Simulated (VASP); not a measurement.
# ZrC (Amm2) in VASP: single point with PBE

Aim: the single point of ZrC with PBE.

Program: VASP 6.6.1. These are calculated values, not measurements. Logs are shortened: lines on timing, memory, paths and dates and some standing lists are left out, and cuts for length are marked.

### 1 The cell of the first run

The typed cell holds 2 atoms: a = 4.049 Å, b = 3.184 Å, c = 3.184 Å, α = 90.03°, β = 90.00°, γ = 90.00°.

The cell was generated, and may not be a known phase.

### 2 Single point, PBE

Contents of INCAR:

```
PREC = Accurate ; ENCUT = 600
EDIFF = 1E-6 ; ISMEAR = 0
SIGMA = 0.2 ; LREAL = F
LASPH = T ; NELM = 120
ALGO = Normal ; ISIF = 2
LWAVE = F ; LCHARG = F
GGA = PE ; NBANDS = 15
GGA_COMPAT = F
```

Contents of KPOINTS:

```
Automatic mesh
0
Gamma
  6 6 6
```

Contents of POSCAR:

```
ZrC
1.0
    4.0490636425      0.0000000000      0.0000000000
    0.0000000000      2.2522766811      2.2509226651
    0.0000000000     -2.2522766811      2.2509226651
Zr C
1 1
Direct
    0.0000000000      0.9199077015      0.9199077015
    0.0000000000      0.4194796285      0.4194796285
```

Potentials or basis: VASP PAW PBE potentials, release 64 (Zr_sv, C).

Launch:

```
$ cat potpaw_PBE.64/Zr_sv/POTCAR potpaw_PBE.64/C/POTCAR > POTCAR
$ mpirun -np 1 vasp_std > vasp.out
```

OUTCAR:

```text
PREC = Accurate
   ENCUT = 600
   EDIFF = 1E-6
   ISMEAR = 0
   LREAL = F
   LASPH = T
   NELM = 120
   ISIF = 2
   GGA = PE

 ion  position               nearest neighbor table
   1  0.000  0.920  0.920-   2 2.25   2 2.25   2 2.25   2 2.25
   2  0.000  0.419  0.419-   1 2.25   1 2.25   1 2.25   1 2.25

  LATTYP: Found a base centered orthorhombic cell.
 ALAT       =     4.5018453302
 B/A-ratio  =     1.0006015382
 C/A-ratio  =     0.8994230911

  Lattice vectors:

 A1 = (   0.0000000000,   2.2522766811,   2.2509226651)
 A2 = (   0.0000000000,  -2.2522766811,   2.2509226651)
 A3 = (   4.0490636425,   0.0000000000,   0.0000000000)

Analysis of symmetry for initial positions (statically):
=====================================================================
 Subroutine PRICEL returns:
 Original cell was already a primitive cell.

 Routine SETGRP: Setting up the symmetry group for a
 base centered orthorhombic supercell.

 Subroutine GETGRP returns: Found  4 space group operations
 (whereof  4 operations were pure point group operations)
 out of a pool of  8 trial point group operations.

The static configuration has the point symmetry C_2v.

Analysis of symmetry for dynamics (positions and initial velocities):
=====================================================================
 Subroutine PRICEL returns:
 Original cell was already a primitive cell.

 Routine SETGRP: Setting up the symmetry group for a
 base centered orthorhombic supercell.

 Subroutine GETGRP returns: Found  4 space group operations
 (whereof  4 operations were pure point group operations)
 out of a pool of  8 trial point group operations.

The dynamic configuration has the point symmetry C_2v.

 Subroutine INISYM returns: Found  4 space group operations
 (whereof  4 operations are pure point group operations),
 and found     1 'primitive' translations

----------------------------------------------------------------------------------------

                                     Primitive cell

  volume of cell :      41.0551

  direct lattice vectors                    reciprocal lattice vectors
     4.049063643  0.000000000  0.000000000     0.246970680  0.000000000  0.000000000
     0.000000000  2.252276681  2.250922665     0.000000000  0.221997592  0.222131132
     0.000000000 -2.252276681  2.250922665     0.000000000 -0.221997592  0.222131132

  length of vectors
     4.049063643  3.184242939  3.184242939     0.246970680  0.314046447  0.314046447

  position of ions in fractional coordinates (direct lattice)
     0.000000000  0.919907702  0.919907702
     0.000000000  0.419479628  0.419479628

  ion indices of the primitive-cell ions
   primitive index   ion index
                 1           1
                 2           2

----------------------------------------------------------------------------------------

 KPOINTS: Automatic mesh

Automatic generation of k-mesh.
 Grid dimensions read from file:
 generate k-points for:    6    6    6

 Generating k-lattice:

  Cartesian coordinates                     Fractional coordinates (reciprocal lattice)
     0.041161780  0.000000000  0.000000000     0.166666667  0.000000000  0.000000000
     0.000000000  0.036999599  0.037021855     0.000000000  0.166666667  0.000000000
     0.000000000 -0.036999599  0.037021855     0.000000000  0.000000000  0.166666667

  Length of vectors
     0.041161780  0.052341074  0.052341074

  Shift w.r.t. Gamma in fractional coordinates (k-lattice)
     0.000000000  0.000000000  0.000000000

 Subroutine IBZKPT returns following result:
 ===========================================

 Found     52 irreducible k-points:

 Following reciprocal coordinates:
            Coordinates               Weight
  0.000000  0.000000  0.000000      1.000000
  0.166667  0.000000  0.000000      2.000000
  0.333333  0.000000  0.000000      2.000000
  0.500000  0.000000  0.000000      1.000000
  0.000000  0.166667  0.000000      4.000000
  0.166667  0.166667  0.000000      8.000000
[... 16 lines left out ...]
  0.333333  0.333333  0.166667      8.000000
  0.500000  0.333333  0.166667      4.000000
 [... further k-points ...]
   k-points           NKPTS =     52   k-points in BZ     NKDIM =     52   number of bands    NBANDS=     15
   number of dos      NEDOS =    301   number of ions     NIONS =      2
   total plane-waves  NPLWV =  25088
   dimension x,y,z NGX =    32 NGY =   28 NGZ =   28
   dimension x,y,z NGXF=    64 NGYF=   56 NGZF=   56
   ions per type =               1   1
   NGX,Y,Z   is equivalent  to a cutoff of  13.14, 14.62, 14.62 a.u.
   NGXF,Y,Z  is equivalent  to a cutoff of  26.28, 29.24, 29.24 a.u.
 SYSTEM =  unknown system
   PREC   = accura    normal or accurate (medium, high low for compatibility)
   ISTART =      0    job   : 0-new  1-cont  2-samecut
   ICHARG =      2    charge: 1-file 2-atom 10-const
   ISPIN  =      1    spin polarized calculation?
   LNONCOLLINEAR =      F non collinear calculations
   LSORBIT =      F    spin-orbit coupling
   LASPH  =      T    aspherical Exc in radial PAW
   ENCUT  =  600.0 eV  44.10 Ry    6.64 a.u.   8.09  6.36  6.36*2*pi/ulx,y,z
   NELM   =    120;   NELMIN=  2; NELMDL= -5     # of ELM steps
   EDIFF  = 0.1E-05   stopping-criterion for ELM
   LREAL  =      F    real-space projection
   EDIFFG = 0.1E-04   stopping-criterion for IOM
   NSW    =      0    number of steps for IOM
   IBRION =     -1    ionic relax: 0-MD 1-quasi-New 2-CG
   NFREE  =      0    steps in history (QN), initial steepest desc. (CG)
   ISIF   =      2    stress and relaxation
   ISYM   =      2    0-nonsym 1-usesym 2-fastsym
   POTIM  = 0.5000    time-step for ionic-motion
   TEBEG  =    0.0;   TEEND  =   0.0 temperature during run
   PSTRESS=    0.0 pullay stress
   NELECT =      16.0000    total number of electrons
   NUPDOWN=      -1.0000    fix difference up-down
   EMIN   =  10.00;   EMAX   =-10.00  energy-range for DOS
   EFERMI =   0.00;   METHOD = LEGACY
   ISMEAR =     0;   SIGMA  =   0.20  broadening in eV -4-tet -1-fermi 0-gaus
   EFERMI_NEDOS =   21; number of points for ismear=-14 and -15
   IALGO  =     38    algorithm
   IMIX   =      4    mixing-type and parameters
     AMIX     =   0.40;   BMIX     =  1.00
     AMIX_MAG =   1.60;   BMIX_MAG =  1.00
  volume/ion in A,a.u.               =      20.53       138.53
  Fermi-wavevector in a.u.,A,eV,Ry     =   1.195802  2.259738 19.455540  1.429942
  Thomas-Fermi vector in A             =   2.331758
   LORBIT       =      0    0 simple, 1 ext, 2 COOP (PROOUT), +10 PAW based schemes
   GGA     = PE    functional components
   LHFCALC =     F    Hartree Fock is set to
   AEXX    =    0.0000 exact exchange contribution
   IVDW    =     0    specifies the selected vdW correction
   LEPSILON=     F    determine dielectric tensor
   LRPA    =     F    only Hartree local field effects (RPA)
 non-spin polarized calculation
 Gauss-broadening in eV      SIGMA  =   0.20
  energy-cutoff  :      600.00
  volume of cell :       41.06
 maximum number of plane-waves:      1384
   NGX = 17   NGY = 13   NGZ = 13

 number of electron      16.0000000 magnetization

 Free energy of the ion-electron system (eV)
  ---------------------------------------------------
  ext. energy  EPLUGINS =         0.00000000
  ---------------------------------------------------
  free energy    TOTEN  =       -16.89365003 eV

  energy without entropy =      -16.87449996  energy(sigma->0) =      -16.88407499

 E-fermi :   4.7551     XC(G=0):  -9.4876

 val. band max:        4.7494187585   @ k =   0.0000   0.0000   0.0000
 cond. band min:       4.7871617881   @ k =   0.5000   0.5000   0.5000
 fundamental gap:      0.0377430296
 Fermi energy:         4.7551461317

 k-point     1 :       0.0000    0.0000    0.0000
  band No.  band energies     occupation
      1     -43.5598      2.00000
      2     -21.9931      2.00000
      3     -21.1723      2.00000
      4     -21.1719      2.00000
      5      -5.2020      2.00000
      6       3.4366      2.00000
      7       4.2688      1.99942
      8       4.7494      1.03230
      9       6.2201      0.00000
     10       6.2240      0.00000
     11       8.3363      0.00000
     12       8.3382      0.00000
     13       8.9134      0.00000
     14      12.4683      0.00000
     15      17.0547      0.00000

 k-point     2 :       0.1667    0.0000    0.0000
  band No.  band energies     occupation
      1     -43.5593      2.00000
      2     -22.0051      2.00000
      3     -21.1717      2.00000
      4     -21.1712      2.00000
      5      -5.1485      2.00000
      6       3.0865      2.00000
      7       4.2974      1.99879
      8       5.3381      0.00004
      9       6.2375      0.00000
     10       6.2414      0.00000
     11       8.2100      0.00000
     12       8.2120      0.00000
     13       8.9195      0.00000
     14      12.2509      0.00000
     15      15.9887      0.00000

 k-point     3 :       0.3333    0.0000    0.0000
  band No.  band energies     occupation
      1     -43.5582      2.00000
      2     -22.0290      2.00000
      3     -21.1703      2.00000
      4     -21.1698      2.00000
      5      -5.0382      2.00000
      6       2.5992      2.00000
      7       4.3558      1.99525
      8       6.2763      0.00000
      9       6.2801      0.00000
     10       6.6303      0.00000
     11       7.9686      0.00000
     12       7.9707      0.00000
     13       8.9316      0.00000
     14      11.1575      0.00000
     15      14.8516      0.00000
[... 343 lines left out ...]
 k-point    23 :       0.3333    0.3333    0.1667
  band No.  band energies     occupation
      1     -43.5042      2.00000
      2     -21.9664      2.00000
      3     -21.6362      2.00000
      4     -21.2630      2.00000
      5      -3.5210      2.00000
      6       1.8958      2.00000
      7       2.5640      2.00000
      8       3.6180      2.00000
      9       6.2842      0.00000
     10       7.2726      0.00000
     11       9.3587      0.00000
     12       9.7672      0.00000
     13      11.1233      0.00000
     14      13.5817      0.00000
     15      14.3209      0.00000

 k-point    24 :       0.5000    0.3333    0.1667
  band No.  band energies     occupation
      1     -43.5037      2.00000
      2     -21.9770      2.00000
      3     -21.6348      2.00000
      4     -21.2621      2.00000
      5      -3.4727      2.00000
      6       1.9350      2.00000
      7       2.3006      2.00000
      8       3.6510      2.00000
      9       6.5013      0.00000
     10       8.2284      0.00000
     11       9.1482      0.00000
     12       9.5880      0.00000
     13       9.7909      0.00000
     14      13.5740      0.00000
     15      15.6323      0.00000

 [... further k-points ...]

------------------------ aborting loop because EDIFF is reached ----------------------------------------

  FORCE on cell =-STRESS in cart. coord.  units (eV):
  Direction    XX          YY          ZZ          XY          YZ          ZX
  --------------------------------------------------------------------------------------
  -------------------------------------------------------------------------------------
  Total        0.0197914     -0.0274184      0.0190983      0.0000000      0.0000000      0.0000000
  in kB        0.7723591     -1.0700063      0.7453109      0.0000000      0.0000000      0.0000000
  external PRESSURE =       0.1492213 kB  Pullay stress =       0.0000000 kB

 VOLUME and BASIS-vectors are now :
 -----------------------------------------------------------------------------
  energy-cutoff  :      600.00
  volume of cell :       41.06
      direct lattice vectors                 reciprocal lattice vectors
     4.049063643  0.000000000  0.000000000     0.246970680  0.000000000  0.000000000
     0.000000000  2.252276681  2.250922665     0.000000000  0.221997592  0.222131132
     0.000000000 -2.252276681  2.250922665     0.000000000 -0.221997592  0.222131132

 POSITION                                       TOTAL-FORCE (eV/Angst)
 -----------------------------------------------------------------------------------
      0.00000      0.00000      4.14128         0.000000      0.000000     -0.016402
      0.00000      0.00000      1.88843         0.000000      0.000000      0.016402
 -----------------------------------------------------------------------------------
    total drift:                                0.000000      0.000000     -0.000013

  FREE ENERGIE OF THE ION-ELECTRON SYSTEM (eV)
  ---------------------------------------------------
  free  energy   TOTEN  =       -16.8936500332 eV

  energy  without entropy=      -16.8744999559  energy(sigma->0) =      -16.88407499
```

It took 19 s on 1 thread of Intel Xeon 8481C, shared host; peak memory 0.19 GiB.

What came out:

| Item | Value |
| --- | --- |
| Free energy | -16.8937 eV |
| Pressure | 0.0 GPa |
| Largest force | 0.016 eV/Å |
| Band gap on the k mesh | zero (bands 8 and 9 overlap by 2.19 eV) |

Forces in eV/Å, atoms in the order of the input:
```
Zr   0.000  0.000 -0.016
C    0.000  0.000  0.016
```

The gap in the log of VASP goes by the Fermi energy; the results here count the filled bands.